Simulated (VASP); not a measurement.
# AlFe3 (Pm-3m) in VASP: a series of runs, part 2 of 2

VASP 6.6.1. The steps go on from the part before.

### 3 Single point, PBEsol, collinear spin, ferromagnetic start

The input, INCAR:

```
ALGO = Normal ; EDIFF = 1E-6
ENCUT = 600 ; GGA = PS
GGA_COMPAT = False ; ISIF = 2
ISMEAR = -1 ; ISPIN = 2
LASPH = True ; LCHARG = False
LMAXMIX = 4 ; LORBIT = 11
LREAL = False ; LWAVE = False
MAGMOM = 0 2.4 2.4 2.4 ; NBANDS = 26
NELM = 200 ; PREC = Accurate
SIGMA = 0.1
```

The input, KPOINTS:

```
k-points
0
Gamma
  3 3 3
```

The input, POSCAR:

```
AlFe3
1.0
    3.6392910000      0.0000000000      0.0000000000
    0.0000000000      3.6392910000      0.0000000000
    0.0000000000      0.0000000000      3.6392910000
Al Fe
1 3
Direct
    0.0000000000      0.0000000000      0.0000000000
    0.0000000000      0.5000000000      0.5000000000
    0.5000000000      0.0000000000      0.5000000000
    0.5000000000      0.5000000000      0.0000000000
```

Potentials or basis: VASP PAW PBE potentials, release 64 (Al, Fe).

Run with:

```
$ cat potpaw_PBE.64/Al/POTCAR potpaw_PBE.64/Fe/POTCAR > POTCAR
$ mpirun -np 1 vasp_std > vasp.out
```

OUTCAR:

```text
EDIFF = 1E-6
   ENCUT = 600
   GGA = PS
   ISIF = 2
   ISMEAR = -1
   ISPIN = 2
   LASPH = True
   LORBIT = 11
   LREAL = False
   NELM = 200
   PREC = Accurate

 ion  position               nearest neighbor table
   1  0.000  0.000  0.000-   2 2.57   3 2.57   4 2.57   2 2.57   3 2.57   2 2.57   4 2.57   2 2.57
                             3 2.57   4 2.57   3 2.57   4 2.57
   2  0.000  0.500  0.500-   1 2.57   3 2.57   4 2.57   1 2.57   4 2.57   1 2.57   3 2.57   1 2.57
                             3 2.57   4 2.57   4 2.57   3 2.57
   3  0.500  0.000  0.500-   1 2.57   2 2.57   4 2.57   1 2.57   4 2.57   2 2.57   4 2.57   4 2.57
                             1 2.57   2 2.57   1 2.57   2 2.57
   4  0.500  0.500  0.000-   1 2.57   2 2.57   3 2.57   2 2.57   3 2.57   1 2.57   3 2.57   3 2.57
                             1 2.57   2 2.57   2 2.57   1 2.57

  LATTYP: Found a simple cubic cell.
 ALAT       =     3.6392910000

  Lattice vectors:

 A1 = (   3.6392910000,   0.0000000000,   0.0000000000)
 A2 = (   0.0000000000,   3.6392910000,   0.0000000000)
 A3 = (   0.0000000000,   0.0000000000,   3.6392910000)

Analysis of symmetry for initial positions (statically):
=====================================================================
 Subroutine PRICEL returns:
 Original cell was already a primitive cell.

 Routine SETGRP: Setting up the symmetry group for a
 simple cubic supercell.

 Subroutine GETGRP returns: Found 48 space group operations
 (whereof 48 operations were pure point group operations)
 out of a pool of 48 trial point group operations.

The static configuration has the point symmetry O_h .

Analysis of symmetry for dynamics (positions and initial velocities):
=====================================================================
 Subroutine PRICEL returns:
 Original cell was already a primitive cell.

 Routine SETGRP: Setting up the symmetry group for a
 simple cubic supercell.

 Subroutine GETGRP returns: Found 48 space group operations
 (whereof 48 operations were pure point group operations)
 out of a pool of 48 trial point group operations.

The dynamic configuration has the point symmetry O_h .

Analysis of structural, dynamic, and magnetic symmetry:
=====================================================================
 Subroutine PRICEL returns:
 Original cell was already a primitive cell.

 Routine SETGRP: Setting up the symmetry group for a
 simple cubic supercell.

 Subroutine GETGRP returns: Found 48 space group operations
 (whereof 48 operations were pure point group operations)
 out of a pool of 48 trial point group operations.

The overall configuration has the point symmetry O_h .

 Subroutine INISYM returns: Found 48 space group operations
 (whereof 48 operations are pure point group operations),
 and found     1 'primitive' translations

----------------------------------------------------------------------------------------

                                     Primitive cell

  volume of cell :      48.2004

[... 65 lines left out ...]
   ISPIN  =      2    spin polarized calculation?
   LNONCOLLINEAR =      F non collinear calculations
   LSORBIT =      F    spin-orbit coupling
   LASPH  =      T    aspherical Exc in radial PAW
   ENCUT  =  600.0 eV  44.10 Ry    6.64 a.u.   7.27  7.27  7.27*2*pi/ulx,y,z
   NELM   =    200;   NELMIN=  2; NELMDL= -5     # of ELM steps
   EDIFF  = 0.1E-05   stopping-criterion for ELM
   LREAL  =      F    real-space projection
   EDIFFG = 0.1E-04   stopping-criterion for IOM
   NSW    =      0    number of steps for IOM
   IBRION =     -1    ionic relax: 0-MD 1-quasi-New 2-CG
   NFREE  =      0    steps in history (QN), initial steepest desc. (CG)
   ISIF   =      2    stress and relaxation
   ISYM   =      2    0-nonsym 1-usesym 2-fastsym
   POTIM  = 0.5000    time-step for ionic-motion
   TEBEG  =    0.0;   TEEND  =   0.0 temperature during run
   PSTRESS=    0.0 pullay stress
   NELECT =      27.0000    total number of electrons
   NUPDOWN=      -1.0000    fix difference up-down
   EMIN   =  10.00;   EMAX   =-10.00  energy-range for DOS
   EFERMI =   0.00;   METHOD = LEGACY
   ISMEAR =    -1;   SIGMA  =   0.10  broadening in eV -4-tet -1-fermi 0-gaus
   EFERMI_NEDOS =   21; number of points for ismear=-14 and -15
   IALGO  =     38    algorithm
   IMIX   =      4    mixing-type and parameters
     AMIX     =   0.40;   BMIX     =  1.00
     AMIX_MAG =   1.60;   BMIX_MAG =  1.00
  volume/ion in A,a.u.               =      12.05        81.32
  Fermi-wavevector in a.u.,A,eV,Ry     =   1.349520  2.550223 24.778985  1.821204
  Thomas-Fermi vector in A             =   2.477100
   LORBIT       =     11    0 simple, 1 ext, 2 COOP (PROOUT), +10 PAW based schemes
   GGA     = PS    functional components
   LHFCALC =     F    Hartree Fock is set to
   AEXX    =    0.0000 exact exchange contribution
   IVDW    =     0    specifies the selected vdW correction
   LEPSILON=     F    determine dielectric tensor
   LRPA    =     F    only Hartree local field effects (RPA)
 spin polarized calculation
  energy-cutoff  :      600.00
  volume of cell :       48.20
 maximum number of plane-waves:      1614
 NGX is ok and might be reduce to    30

 number of electron      26.9999979 magnetization       5.9978478

 Free energy of the ion-electron system (eV)
  ---------------------------------------------------
  ext. energy  EPLUGINS =         0.00000000
  ---------------------------------------------------
  free energy    TOTEN  =       -31.45935547 eV

  energy without entropy =      -31.31546186  energy(sigma->0) =      -31.38740866

 E-fermi :   6.7473     XC(G=0): -12.5626

 val. band max:        6.6939030680   @ k =   0.3333   0.0000   0.0000
 cond. band min:       6.8144021203   @ k =   0.0000   0.0000   0.0000
 fundamental gap:      0.1204990523
 Fermi energy:         6.7472835976

 spin component 1

 k-point     1 :       0.0000    0.0000    0.0000
  band No.  band energies     occupation
      1      -3.0032      1.00000
      2       1.6311      1.00000
      3       2.6577      1.00000
      4       2.6577      1.00000
      5       3.0482      1.00000
      6       3.0482      1.00000
[... 101 lines left out ...]
     24      19.6822      0.00000
     25      19.6822      0.00000
 Fermi energy:         6.7472835976

 spin component 2

 k-point     1 :       0.0000    0.0000    0.0000
  band No.  band energies     occupation
      1      -2.8765      1.00000
      2       3.1092      1.00000
      3       3.9381      1.00000
      4       3.9381      1.00000
      5       4.4808      1.00000
      6       4.4809      1.00000
[... 101 lines left out ...]
     24      19.8067      0.00000
     25      19.8067      0.00000
 [bands above 25 left out]

------------------------ aborting loop because EDIFF is reached ----------------------------------------

  FORCE on cell =-STRESS in cart. coord.  units (eV):
  Direction    XX          YY          ZZ          XY          YZ          ZX
  --------------------------------------------------------------------------------------
  -------------------------------------------------------------------------------------
  Total       -2.6405195     -2.6405195     -2.6405195      0.0000000      0.0000000     -0.0000000
  in kB      -87.7707086    -87.7707086    -87.7707086      0.0000000      0.0000000     -0.0000000
  external PRESSURE =     -87.7707086 kB  Pullay stress =       0.0000000 kB

 VOLUME and BASIS-vectors are now :
 -----------------------------------------------------------------------------
  energy-cutoff  :      600.00
  volume of cell :       48.20
      direct lattice vectors                 reciprocal lattice vectors
     3.639291000  0.000000000  0.000000000     0.274778796  0.000000000  0.000000000
     0.000000000  3.639291000  0.000000000     0.000000000  0.274778796  0.000000000
     0.000000000  0.000000000  3.639291000     0.000000000  0.000000000  0.274778796

 POSITION                                       TOTAL-FORCE (eV/Angst)
 -----------------------------------------------------------------------------------
      0.00000      0.00000      0.00000         0.000000      0.000000      0.000000
      0.00000      1.81965      1.81965         0.000000      0.000000      0.000000
      1.81965      0.00000      1.81965         0.000000      0.000000      0.000000
      1.81965      1.81965      0.00000         0.000000      0.000000      0.000000
 -----------------------------------------------------------------------------------
    total drift:                                0.000000      0.000000     -0.000000

  FREE ENERGIE OF THE ION-ELECTRON SYSTEM (eV)
  ---------------------------------------------------
  free  energy   TOTEN  =       -31.4593554733 eV

  energy  without entropy=      -31.3154618564  energy(sigma->0) =      -31.38740866

 total charge

# of ion       s       p       d       tot
------------------------------------------
    1        0.418   0.414   0.000   0.832
    2        0.468   0.512   6.268   7.248
    3        0.468   0.512   6.268   7.248
    4        0.468   0.512   6.268   7.248
--------------------------------------------------
tot          1.822   1.950  18.805  22.576

 magnetization (x)

# of ion       s       p       d       tot
------------------------------------------
    1       -0.010  -0.060   0.000  -0.070
    2        0.000  -0.013   2.046   2.033
    3        0.000  -0.013   2.046   2.033
    4        0.000  -0.013   2.046   2.033
--------------------------------------------------
tot         -0.008  -0.099   6.137   6.029
```

OSZICAR:

```text
N       E                     dE             d eps       ncg     rms          rms(c)
DAV:   1     0.173795033221E+03    0.17380E+03   -0.11863E+04   424   0.132E+03
DAV:   2    -0.274077958362E+02   -0.20120E+03   -0.18520E+03   416   0.272E+02
DAV:   3    -0.365606597397E+02   -0.91529E+01   -0.85507E+01   514   0.795E+01
DAV:   4    -0.367276431283E+02   -0.16698E+00   -0.16659E+00   502   0.983E+00
DAV:   5    -0.367321856525E+02   -0.45425E-02   -0.45420E-02   506   0.140E+00    0.224E+01
DAV:   6    -0.347617854865E+02    0.19704E+01   -0.39651E+01   500   0.995E+01    0.200E+01
DAV:   7    -0.315212469908E+02    0.32405E+01   -0.90007E+00   492   0.493E+01    0.580E+00
DAV:   8    -0.315022150965E+02    0.19032E-01   -0.18859E-01   450   0.304E+00    0.202E+00
DAV:   9    -0.314658601500E+02    0.36355E-01   -0.25880E-02   550   0.198E+00    0.740E-01
DAV:  10    -0.314596679459E+02    0.61922E-02   -0.53255E-03   556   0.649E-01    0.256E-01
DAV:  11    -0.314594459054E+02    0.22204E-03   -0.54636E-04   460   0.234E-01    0.142E-01
DAV:  12    -0.314593528880E+02    0.93017E-04   -0.79742E-05   472   0.896E-02    0.312E-02
DAV:  13    -0.314593547223E+02   -0.18343E-05   -0.10539E-05   568   0.320E-02    0.172E-02
DAV:  14    -0.314593557679E+02   -0.10456E-05   -0.93960E-07   268   0.108E-02    0.108E-02
DAV:  15    -0.314593554733E+02    0.29460E-06   -0.33470E-07   208   0.734E-03
   1 F= -.31459355E+02 E0= -.31387409E+02  d E =-.143894E+00  mag=     5.9982
```

stdout:

```text
POSCAR found type information on POSCAR AlFe
 POSCAR found :  2 types and       4 ions
 scaLAPACK will be used
 -----------------------------------------------------------------------------
|                                                                             |
|                                                                             |
|     You enforced a specific xc type in the INCAR file but a different       |
|     I HOPE YOU KNOW WHAT YOU ARE DOING!                                     |
|                                                                             |
 -----------------------------------------------------------------------------

 LDA part: xc-table for (Slater+PW92), standard interpolation
 POSCAR, INCAR and KPOINTS ok, starting setup
 FFT: planning ... GRIDC
 FFT: planning ... GRID_SOFT
 FFT: planning ... GRID
 WAVECAR not read
 entering main loop
```

Wall time 23 s (1 thread of Intel Xeon (Emerald Rapids), shared host); peak memory 0.18 GiB.

Results:

```
Free energy                                           : -31.4594 eV
Pressure                                              : -8.8 GPa
Net moment                                            : 6.00 μB per cell
Site moments                                          : Al -0.07; Fe +2.03 μB
Valence electrons inside the program's atomic spheres : Al 0.83; Fe 7.25
```

Caveat: the k points lie up to 0.58 Å⁻¹ apart; the PAW data sets were made with another functional, which shifts forces and pressure a little.

### 4 Single point, PBEsol, collinear spin, ferromagnetic start

The input, INCAR:

```
PREC = Accurate
ENCUT = 600
EDIFF = 1E-6
ISMEAR = -1
SIGMA = 0.1
LREAL = False
LASPH = True
NELM = 200
ALGO = Normal
ISIF = 2
LWAVE = False
LCHARG = False
ISPIN = 2
MAGMOM = 0 2.4 2.4 2.4
LORBIT = 11
LMAXMIX = 4
GGA = PS
NBANDS = 26
GGA_COMPAT = False
```

The input, KPOINTS:

```
regular mesh
0
Gamma
  2 2 2
```

POSCAR is that of step 3.

Run with:

```
$ cat potpaw_PBE.64/Al/POTCAR potpaw_PBE.64/Fe/POTCAR > POTCAR
$ mpirun -np 1 vasp_std > vasp.out
```

It took 22 s on 1 thread of Intel Xeon 8481C, shared host; peak memory 0.18 GiB.

The run converged. Its results:

* Free energy: -31.2445 eV
* Pressure: -3.8 GPa
* Band gap on the k mesh: zero (filled and empty bands overlap)
* Net moment: 6.96 μB per cell
* Site moments: Al -0.06; Fe +2.32 μB
* Valence electrons inside the program's atomic spheres: Al 0.82; Fe 7.25

Levels at points of the mesh, in eV from the Fermi level:
Spin up:
```csv
k point,band 13,band 14,band 15,band 16,band 17,band 18,band 19,band 20,band 21,band 22
"(0.00, 0.00, 0.00)",-0.56,-0.15,-0.15,-0.15,0.52,0.52,0.52,6.49,6.49,6.68
"(0.50, 0.00, 0.00)",-1.61,-1.61,-1.59,-1.13,-0.15,5.10,5.10,5.33,5.33,6.16
"(0.50, 0.50, 0.00)",-1.88,-1.76,-1.52,-1.21,-1.03,0.73,0.73,7.56,7.70,7.83
"(0.50, 0.50, 0.50)",-2.14,-1.63,-1.63,-0.48,-0.43,-0.43,-0.43,2.93,4.17,4.17
```
Spin down:
| k point | band 6 | band 7 | band 8 | band 9 | band 10 | band 11 | band 12 | band 13 | band 14 | band 15 |
| --- | --- | --- | --- | --- | --- | --- | --- | --- | --- | --- |
| (0.00, 0.00, 0.00) | -2.25 | -2.25 | 0.38 | 0.38 | 0.38 | 0.70 | 0.70 | 0.70 | 1.60 | 1.60 |
| (0.50, 0.00, 0.00) | -1.77 | -1.50 | -0.83 | -0.83 | -0.20 | -0.16 | 0.52 | 0.52 | 0.65 | 0.79 |
| (0.50, 0.50, 0.00) | -1.55 | -1.22 | -1.22 | -0.68 | -0.68 | 0.31 | 0.39 | 0.54 | 0.54 | 0.81 |
| (0.50, 0.50, 0.50) | -2.11 | -2.11 | -0.57 | -0.57 | -0.57 | -0.08 | 0.56 | 0.56 | 0.56 | 0.83 |

Caveat: the k points lie up to 0.86 Å⁻¹ apart, too coarse for converged energies and pressures of a metal; the PAW data sets were made with another functional, which shifts forces and pressure a little.

### 5 Overview

| k mesh | gap on the mesh (eV) | pressure (GPa) | moment (μB) |
| --- | --- | --- | --- |
| 5 × 5 × 5 | none | -6.3 | 6.70 |
| 3 × 3 × 3 | none | -8.8 | 6.00 |
| 2 × 2 × 2 | none | -3.8 | 6.96 |

Alike in all rows: task single point; level PBEsol; potentials or basis VASP PAW PBE potentials, release 64 (Al, Fe); spin collinear, ferromagnetic start; cell as given; cutoff (eV) 600; smearing fermi-dirac 0.1 eV.

Caveats: some runs use coarse meshes; the PAW data sets were made with another functional, which shifts forces and pressure a little; the cell stands under tension (at least some runs).

Absolute energies hang on the potentials; compare differences alone.

The gap in the log of VASP goes by the Fermi energy; the results here count the filled bands.